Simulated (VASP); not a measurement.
# CdS (P6_3/mmc) in VASP: settings compared

Aim: see how the results for CdS move with the level of theory and the settings. Levels: PBE, r2SCAN. Tasks: single point.

Program: VASP 6.6.1. These are calculated values, not measurements. Logs are shortened: lines on timing, memory, paths and dates and some standing lists are left out, and cuts for length are marked.

## 1. The cell of the first run

The structure is hexagonal, space group P6_3/mmc (No. 194). The conventional cell has a = 4.409 Å, b = 4.409 Å, c = 5.748 Å, α = 90.00°, β = 90.00°, γ = 120.00°. Within 3.4 Å of Cd (site symmetry -6m2) lie 5 S at 2.55 to 2.87 Å. Within 3.4 Å of S (site symmetry -6m2) lie 5 Cd at 2.55 to 2.87 Å.

## 2. Single point, PBE

INCAR

```
SYSTEM = CdS
PREC = Accurate
ENCUT = 500
EDIFF = 1E-6
ISMEAR = 0
SIGMA = 0.01
LREAL = .FALSE.
LASPH = .TRUE.
NELM = 120
ALGO = Normal
ISIF = 2
LWAVE = .FALSE.
LCHARG = .FALSE.
GGA = PE
NBANDS = 26
GGA_COMPAT = .FALSE.
```

KPOINTS

```
Automatic mesh
0
G
  6 6 4
  0 0 0
```

POSCAR

```
CdS
1.0
    4.4085295975      0.0000000000      0.0000000000
   -2.2042647988      3.8178986248      0.0000000000
    0.0000000000      0.0000000000      5.7481181164
Cd S
2 2
Direct
    0.3333333333      0.6666666667      0.2500000000
    0.6666666667      0.3333333333      0.7500000000
    0.6666666667      0.3333333333      0.2500000000
    0.3333333333      0.6666666667      0.7500000000
```

Potentials or basis: VASP PAW PBE potentials, release 64 (Cd, S).

Command:

```sh
cat potpaw_PBE.64/Cd/POTCAR potpaw_PBE.64/S/POTCAR > POTCAR
mpirun -np 1 vasp_std > vasp.out
```

OUTCAR:

```text
SYSTEM = CdS
   PREC = Accurate
   ENCUT = 500
   EDIFF = 1E-6
   ISMEAR = 0
   LREAL = .FALSE.
   LASPH = .TRUE.
   NELM = 120
   ISIF = 2
   GGA = PE

 ion  position               nearest neighbor table
   1  0.333  0.667  0.250-   3 2.55   3 2.55   3 2.55   4 2.87   4 2.87
   2  0.667  0.333  0.750-   4 2.55   4 2.55   4 2.55   3 2.87   3 2.87
   3  0.667  0.333  0.250-   1 2.55   1 2.55   1 2.55   2 2.87   2 2.87
   4  0.333  0.667  0.750-   2 2.55   2 2.55   2 2.55   1 2.87   1 2.87

  LATTYP: Found a hexagonal cell.
 ALAT       =     4.4085295975
 C/A-ratio  =     1.3038628843

  Lattice vectors:

 A1 = (   4.4085295975,   0.0000000000,   0.0000000000)
 A2 = (  -2.2042647988,   3.8178986248,   0.0000000000)
 A3 = (   0.0000000000,   0.0000000000,   5.7481181164)

Analysis of symmetry for initial positions (statically):
=====================================================================
 Subroutine PRICEL returns:
 Original cell was already a primitive cell.

 Routine SETGRP: Setting up the symmetry group for a
 hexagonal supercell.

 Subroutine GETGRP returns: Found 24 space group operations
 (whereof 12 operations were pure point group operations)
 out of a pool of 24 trial point group operations.

The static configuration has the point symmetry D_3d.
 The point group associated with its full space group is D_6h.

Analysis of symmetry for dynamics (positions and initial velocities):
=====================================================================
 Subroutine PRICEL returns:
 Original cell was already a primitive cell.

 Routine SETGRP: Setting up the symmetry group for a
 hexagonal supercell.

 Subroutine GETGRP returns: Found 24 space group operations
 (whereof 12 operations were pure point group operations)
 out of a pool of 24 trial point group operations.

The dynamic configuration has the point symmetry D_3d.
 The point group associated with its full space group is D_6h.

 Subroutine INISYM returns: Found 24 space group operations
 (whereof 12 operations are pure point group operations),
 and found     1 'primitive' translations

----------------------------------------------------------------------------------------

                                     Primitive cell

  volume of cell :      96.7484

  direct lattice vectors                    reciprocal lattice vectors
     4.408529598  0.000000000  0.000000000     0.226833001  0.130962094  0.000000000
    -2.204264799  3.817898625  0.000000000     0.000000000  0.261924189  0.000000000
[... 86 lines left out ...]
   LREAL  =      F    real-space projection
   EDIFFG = 0.1E-04   stopping-criterion for IOM
   NSW    =      0    number of steps for IOM
   IBRION =     -1    ionic relax: 0-MD 1-quasi-New 2-CG
   NFREE  =      0    steps in history (QN), initial steepest desc. (CG)
   ISIF   =      2    stress and relaxation
   ISYM   =      2    0-nonsym 1-usesym 2-fastsym
   POTIM  = 0.5000    time-step for ionic-motion
   TEBEG  =    0.0;   TEEND  =   0.0 temperature during run
   PSTRESS=    0.0 pullay stress
   NELECT =      36.0000    total number of electrons
   NUPDOWN=      -1.0000    fix difference up-down
   EMIN   =  10.00;   EMAX   =-10.00  energy-range for DOS
   EFERMI =   0.00;   METHOD = LEGACY
   ISMEAR =     0;   SIGMA  =   0.01  broadening in eV -4-tet -1-fermi 0-gaus
   EFERMI_NEDOS =   21; number of points for ismear=-14 and -15
   IALGO  =     38    algorithm
   IMIX   =      4    mixing-type and parameters
     AMIX     =   0.40;   BMIX     =  1.00
     AMIX_MAG =   1.60;   BMIX_MAG =  1.00
  volume/ion in A,a.u.               =      24.19       163.22
  Fermi-wavevector in a.u.,A,eV,Ry     =   1.177500  2.225153 18.864575  1.386507
  Thomas-Fermi vector in A             =   2.313846
   LORBIT       =      0    0 simple, 1 ext, 2 COOP (PROOUT), +10 PAW based schemes
   GGA     = PE    functional components
   LHFCALC =     F    Hartree Fock is set to
   AEXX    =    0.0000 exact exchange contribution
   IVDW    =     0    specifies the selected vdW correction
   LEPSILON=     F    determine dielectric tensor
   LRPA    =     F    only Hartree local field effects (RPA)
 non-spin polarized calculation
 Gauss-broadening in eV      SIGMA  =   0.01
  energy-cutoff  :      500.00
  volume of cell :       96.75
 maximum number of plane-waves:      2502
   NGX = 17   NGY = 17   NGZ = 21

 number of electron      35.9999998 magnetization

 Free energy of the ion-electron system (eV)
  ---------------------------------------------------
  ext. energy  EPLUGINS =         0.00000000
  ---------------------------------------------------
  free energy    TOTEN  =       -11.91864394 eV

  energy without entropy =      -11.91864394  energy(sigma->0) =      -11.91864394

 E-fermi :   1.6406     XC(G=0):  -9.2933

 val. band max:        1.5737737610   @ k =   0.3333   0.3333   0.5000
 cond. band min:       2.5635161154   @ k =   0.0000   0.0000   0.0000
 fundamental gap:      0.9897423544
 Fermi energy:         1.6405912073

 k-point     1 :       0.0000    0.0000    0.0000
  band No.  band energies     occupation
      1     -10.8508      2.00000
      2     -10.1562      2.00000
      3      -6.2310      2.00000
      4      -6.2310      2.00000
      5      -6.2180      2.00000
      6      -6.2180      2.00000
[... 598 lines left out ...]
     25       9.3699      0.00000
     26       9.3699      0.00000

------------------------ aborting loop because EDIFF is reached ----------------------------------------

  FORCE on cell =-STRESS in cart. coord.  units (eV):
  Direction    XX          YY          ZZ          XY          YZ          ZX
  --------------------------------------------------------------------------------------
  -------------------------------------------------------------------------------------
  Total        1.0994850      1.0994850      1.0293281     -0.0000000      0.0000000      0.0000000
  in kB       18.2077408     18.2077408     17.0459247     -0.0000000      0.0000000      0.0000000
  external PRESSURE =      17.8204688 kB  Pullay stress =       0.0000000 kB

 VOLUME and BASIS-vectors are now :
 -----------------------------------------------------------------------------
  energy-cutoff  :      500.00
  volume of cell :       96.75
      direct lattice vectors                 reciprocal lattice vectors
     4.408529598  0.000000000  0.000000000     0.226833001  0.130962094  0.000000000
    -2.204264799  3.817898625  0.000000000     0.000000000  0.261924189  0.000000000
     0.000000000  0.000000000  5.748118116     0.000000000  0.000000000  0.173969981

 POSITION                                       TOTAL-FORCE (eV/Angst)
 -----------------------------------------------------------------------------------
     -0.00000      2.54527      1.43703         0.000000      0.000000     -0.000000
      2.20426      1.27263      4.31109        -0.000000      0.000000      0.000000
      2.20426      1.27263      1.43703         0.000000     -0.000000      0.000000
     -0.00000      2.54527      4.31109        -0.000000     -0.000000      0.000000
 -----------------------------------------------------------------------------------
    total drift:                               -0.000000     -0.000000     -0.000000

  FREE ENERGIE OF THE ION-ELECTRON SYSTEM (eV)
  ---------------------------------------------------
  free  energy   TOTEN  =       -11.9186439382 eV

  energy  without entropy=      -11.9186439382  energy(sigma->0) =      -11.91864394
```

OSZICAR:

```text
N       E                     dE             d eps       ncg     rms          rms(c)
DAV:   1     0.243271965242E+03    0.24327E+03   -0.17060E+04  1092   0.123E+03
DAV:   2     0.242434634042E-01   -0.24325E+03   -0.23468E+03  1204   0.313E+02
DAV:   3    -0.129655818410E+02   -0.12990E+02   -0.12922E+02  1274   0.730E+01
DAV:   4    -0.131010713211E+02   -0.13549E+00   -0.13536E+00  1234   0.717E+00
DAV:   5    -0.131031086149E+02   -0.20373E-02   -0.20372E-02  1304   0.882E-01    0.108E+01
DAV:   6    -0.119503175136E+02    0.11528E+01   -0.19884E+00  1390   0.145E+01    0.883E+00
DAV:   7    -0.119209042702E+02    0.29413E-01   -0.76145E-01  1166   0.466E+00    0.433E+00
DAV:   8    -0.119201880475E+02    0.71622E-03   -0.87763E-02  1198   0.301E+00    0.551E-01
DAV:   9    -0.119182658819E+02    0.19222E-02   -0.17393E-02  1220   0.160E+00    0.170E-01
DAV:  10    -0.119184674660E+02   -0.20158E-03   -0.15705E-03  1198   0.386E-01    0.119E-01
DAV:  11    -0.119185411868E+02   -0.73721E-04   -0.17583E-04  1212   0.822E-02    0.117E-01
DAV:  12    -0.119186274479E+02   -0.86261E-04   -0.10445E-04  1122   0.520E-02    0.417E-02
DAV:  13    -0.119186432734E+02   -0.15826E-04   -0.35160E-05  1190   0.503E-02    0.173E-02
DAV:  14    -0.119186439382E+02   -0.66476E-06   -0.21951E-06  1076   0.144E-02
   1 F= -.11918644E+02 E0= -.11918644E+02  d E =-.639347E-23
```

Wall time 38 s (1 thread of AMD EPYC 7R43 (Zen 3), shared host); peak memory 0.17 GiB.

What came out:

```
Free energy            : -11.9186 eV
Pressure               : 1.8 GPa
Band gap on the k mesh : 0.99 eV (least direct gap 1.26 eV)
```

Stress tensor (GPa, compression positive):
```
1.82 0.00 0.00
0.00 1.82 0.00
0.00 0.00 1.70
```

A k mesh can miss the band edges.

## 3. Single point, PBE

INCAR

```
PREC = Accurate
ENCUT = 500
EDIFF = 1E-6
ISMEAR = 0
SIGMA = 0.01
LREAL = F
LASPH = T
NELM = 120
ALGO = Normal
ISIF = 2
LWAVE = F
LCHARG = T
GGA = PE
LELF = T
LVHAR = T
NBANDS = 26
GGA_COMPAT = F
```

KPOINTS

```
Automatic mesh
0
Gamma
  6 6 4
```

POSCAR is that of step 2.

Potentials or basis: VASP PAW PBE potentials, release 64 (Cd, S).

Command:

```sh
cat potpaw_PBE.64/Cd/POTCAR potpaw_PBE.64/S/POTCAR > POTCAR
mpirun -np 1 vasp_std > vasp.out
```

OUTCAR:

```text
PREC = Accurate
   ENCUT = 500
   EDIFF = 1E-6
   ISMEAR = 0
   LREAL = F
   LASPH = T
   NELM = 120
   ISIF = 2
   GGA = PE

 ion  position               nearest neighbor table
   1  0.333  0.667  0.250-   3 2.55   3 2.55   3 2.55   4 2.87   4 2.87
   2  0.667  0.333  0.750-   4 2.55   4 2.55   4 2.55   3 2.87   3 2.87
   3  0.667  0.333  0.250-   1 2.55   1 2.55   1 2.55   2 2.87   2 2.87
   4  0.333  0.667  0.750-   2 2.55   2 2.55   2 2.55   1 2.87   1 2.87

[... 805 lines left out ...]
  Direction    XX          YY          ZZ          XY          YZ          ZX
  --------------------------------------------------------------------------------------
  -------------------------------------------------------------------------------------
  Total        1.0994850      1.0994850      1.0293281     -0.0000000      0.0000000      0.0000000
  in kB       18.2077408     18.2077408     17.0459247     -0.0000000      0.0000000      0.0000000
  external PRESSURE =      17.8204688 kB  Pullay stress =       0.0000000 kB

 VOLUME and BASIS-vectors are now :
 -----------------------------------------------------------------------------
  energy-cutoff  :      500.00
  volume of cell :       96.75
      direct lattice vectors                 reciprocal lattice vectors
     4.408529598  0.000000000  0.000000000     0.226833001  0.130962094  0.000000000
    -2.204264799  3.817898625  0.000000000     0.000000000  0.261924189  0.000000000
     0.000000000  0.000000000  5.748118116     0.000000000  0.000000000  0.173969981

 POSITION                                       TOTAL-FORCE (eV/Angst)
 -----------------------------------------------------------------------------------
     -0.00000      2.54527      1.43703         0.000000      0.000000     -0.000000
      2.20426      1.27263      4.31109        -0.000000      0.000000      0.000000
      2.20426      1.27263      1.43703         0.000000     -0.000000      0.000000
     -0.00000      2.54527      4.31109        -0.000000     -0.000000      0.000000
 -----------------------------------------------------------------------------------
    total drift:                               -0.000000     -0.000000     -0.000000

  FREE ENERGIE OF THE ION-ELECTRON SYSTEM (eV)
  ---------------------------------------------------
  free  energy   TOTEN  =       -11.9186439382 eV

  energy  without entropy=      -11.9186439382  energy(sigma->0) =      -11.91864394
```

OSZICAR:

```text
N       E                     dE             d eps       ncg     rms          rms(c)
DAV:   1     0.243271965242E+03    0.24327E+03   -0.17060E+04  1092   0.123E+03
DAV:   2     0.242434634042E-01   -0.24325E+03   -0.23468E+03  1204   0.313E+02
DAV:   3    -0.129655818410E+02   -0.12990E+02   -0.12922E+02  1274   0.730E+01
DAV:   4    -0.131010713211E+02   -0.13549E+00   -0.13536E+00  1234   0.717E+00
DAV:   5    -0.131031086149E+02   -0.20373E-02   -0.20372E-02  1304   0.882E-01    0.108E+01
DAV:   6    -0.119503175136E+02    0.11528E+01   -0.19884E+00  1390   0.145E+01    0.883E+00
DAV:   7    -0.119209042702E+02    0.29413E-01   -0.76145E-01  1166   0.466E+00    0.433E+00
DAV:   8    -0.119201880475E+02    0.71622E-03   -0.87763E-02  1198   0.301E+00    0.551E-01
DAV:   9    -0.119182658819E+02    0.19222E-02   -0.17393E-02  1220   0.160E+00    0.170E-01
DAV:  10    -0.119184674660E+02   -0.20158E-03   -0.15705E-03  1198   0.386E-01    0.119E-01
DAV:  11    -0.119185411868E+02   -0.73721E-04   -0.17583E-04  1212   0.822E-02    0.117E-01
DAV:  12    -0.119186274479E+02   -0.86261E-04   -0.10445E-04  1122   0.520E-02    0.417E-02
DAV:  13    -0.119186432734E+02   -0.15826E-04   -0.35160E-05  1190   0.503E-02    0.173E-02
DAV:  14    -0.119186439382E+02   -0.66476E-06   -0.21951E-06  1076   0.144E-02
   1 F= -.11918644E+02 E0= -.11918644E+02  d E =-.639347E-23
```

stdout:

```text
POSCAR found type information on POSCAR CdS
 POSCAR found :  2 types and       4 ions
 scaLAPACK will be used
 LDA part: xc-table for (Slater+PW92), standard interpolation
 POSCAR, INCAR and KPOINTS ok, starting setup
 FFT: planning ... GRIDC
 FFT: planning ... GRID_SOFT
 FFT: planning ... GRID
 WAVECAR not read
 entering main loop
```

Wall time 41 s (1 thread of AMD EPYC 7R43 (Zen 3), shared host); peak memory 0.17 GiB.

Results:

- Free energy: -11.9186 eV
- Pressure: 1.8 GPa
- Band gap on the k mesh: 0.99 eV (least direct gap 1.26 eV)

## 4. Single point, r2SCAN

POSCAR is that of step 3.

INCAR.step1

```
ALGO = Normal ; EDIFF = 1E-5
ENCUT = 550 ; GGA = PE
GGA_COMPAT = F ; ISMEAR = 0
LASPH = T ; LCHARG = F
LREAL = F ; LWAVE = T
NBANDS = 26 ; NELM = 120
PREC = Accurate ; SIGMA = 0.01
```

INCAR.step2

```
ALGO = Normal ; EDIFF = 1E-6
ENCUT = 550 ; GGA_COMPAT = F
ISIF = 2 ; ISMEAR = 0
ISTART = 1 ; LASPH = T
LCHARG = F ; LMIXTAU = T
LREAL = F ; LWAVE = F
METAGGA = R2SCAN ; NBANDS = 26
NELM = 120 ; PREC = Accurate
SIGMA = 0.01
```

KPOINTS

```
k-points
0
Gamma
  6 6 2
```

Potentials or basis: VASP PAW PBE potentials, release 64 (Cd, S).

Command:

```sh
cat potpaw_PBE.64/Cd/POTCAR potpaw_PBE.64/S/POTCAR > POTCAR
cp INCAR.step1 INCAR
mpirun -np 1 vasp_std > vasp.out
cp INCAR.step2 INCAR
mpirun -np 1 vasp_std > vasp.out
```

OUTCAR:

```text
EDIFF = 1E-6
   ENCUT = 550
   ISIF = 2
   ISMEAR = 0
   ISTART = 1
   LASPH = T
   LREAL = F
   METAGGA = R2SCAN
   NELM = 120
   PREC = Accurate

 ion  position               nearest neighbor table
   1  0.333  0.667  0.250-   3 2.55   3 2.55   3 2.55   4 2.87   4 2.87
   2  0.667  0.333  0.750-   4 2.55   4 2.55   4 2.55   3 2.87   3 2.87
   3  0.667  0.333  0.250-   1 2.55   1 2.55   1 2.55   2 2.87   2 2.87
   4  0.333  0.667  0.750-   2 2.55   2 2.55   2 2.55   1 2.87   1 2.87

[... 596 lines left out ...]
  Direction    XX          YY          ZZ          XY          YZ          ZX
  --------------------------------------------------------------------------------------
  -------------------------------------------------------------------------------------
  Total        0.3830104      0.3830104      0.0662596     -0.0000000     -0.0000000      0.0000000
  in kB        6.3427455      6.3427455      1.0972757     -0.0000000     -0.0000000      0.0000000
  external PRESSURE =       4.5942556 kB  Pullay stress =       0.0000000 kB

 VOLUME and BASIS-vectors are now :
 -----------------------------------------------------------------------------
  energy-cutoff  :      550.00
  volume of cell :       96.75
      direct lattice vectors                 reciprocal lattice vectors
     4.408529598  0.000000000  0.000000000     0.226833001  0.130962094  0.000000000
    -2.204264799  3.817898625  0.000000000     0.000000000  0.261924189  0.000000000
     0.000000000  0.000000000  5.748118116     0.000000000  0.000000000  0.173969981

 POSITION                                       TOTAL-FORCE (eV/Angst)
 -----------------------------------------------------------------------------------
     -0.00000      2.54527      1.43703        -0.000000      0.000000      0.000000
      2.20426      1.27263      4.31109        -0.000000     -0.000000      0.000000
      2.20426      1.27263      1.43703        -0.000000     -0.000000     -0.000000
     -0.00000      2.54527      4.31109         0.000000      0.000000     -0.000000
 -----------------------------------------------------------------------------------
    total drift:                               -0.000000     -0.000000     -0.000000

  FREE ENERGIE OF THE ION-ELECTRON SYSTEM (eV)
  ---------------------------------------------------
  free  energy   TOTEN  =       -59.0523731001 eV

  energy  without entropy=      -59.0523731001  energy(sigma->0) =      -59.05237310
```

OUTCAR.step1:

```text
EDIFF = 1E-5
   ENCUT = 550
   GGA = PE
   ISMEAR = 0
[... 625 lines left out ...]
     -0.00000      2.54527      1.43703        -0.000000      0.000000      0.000000
      2.20426      1.27263      4.31109         0.000000     -0.000000     -0.000000
      2.20426      1.27263      1.43703         0.000000     -0.000000      0.000000
     -0.00000      2.54527      4.31109        -0.000000      0.000000      0.000000
 -----------------------------------------------------------------------------------
    total drift:                               -0.000000     -0.000000     -0.000000

  FREE ENERGIE OF THE ION-ELECTRON SYSTEM (eV)
  ---------------------------------------------------
  free  energy   TOTEN  =       -11.9069831980 eV

  energy  without entropy=      -11.9069831980  energy(sigma->0) =      -11.90698320
```

Run time: 2.9 min. Hardware: 1 thread of AMD EPYC 7R43 (Zen 3), shared host; peak memory 0.22 GiB.

What came out:

| Property | Result |
| --- | --- |
| Free energy | -59.0524 eV |
| Pressure | 0.5 GPa |
| Band gap on the k mesh | 1.46 eV (least direct gap 1.72 eV) |

Levels at points of the mesh, in eV from the valence-band top:
| k point | band 15 | band 16 | band 17 | band 18 | band 19 | band 20 | band 21 | band 22 |
| --- | --- | --- | --- | --- | --- | --- | --- | --- |
| (0.00, 0.00, 0.00) | -1.23 | -0.35 | -0.27 | -0.27 | 1.46 | 1.58 | 6.14 | 6.14 |
| (0.50, 0.00, 0.00) | -2.49 | -2.45 | -1.33 | -1.11 | 2.88 | 4.26 | 6.50 | 7.21 |
| (0.00, 0.00, 0.50) | -0.71 | -0.71 | -0.71 | -0.71 | 3.32 | 3.32 | 6.27 | 6.27 |
| (0.50, 0.00, 0.50) | -1.81 | -1.81 | -0.38 | -0.38 | 4.23 | 4.23 | 5.67 | 5.67 |

Caveat: the k points lie up to 0.55 Å⁻¹ apart; the PAW data sets were made with another functional, which shifts forces and pressure a little. A k mesh can miss the band edges.
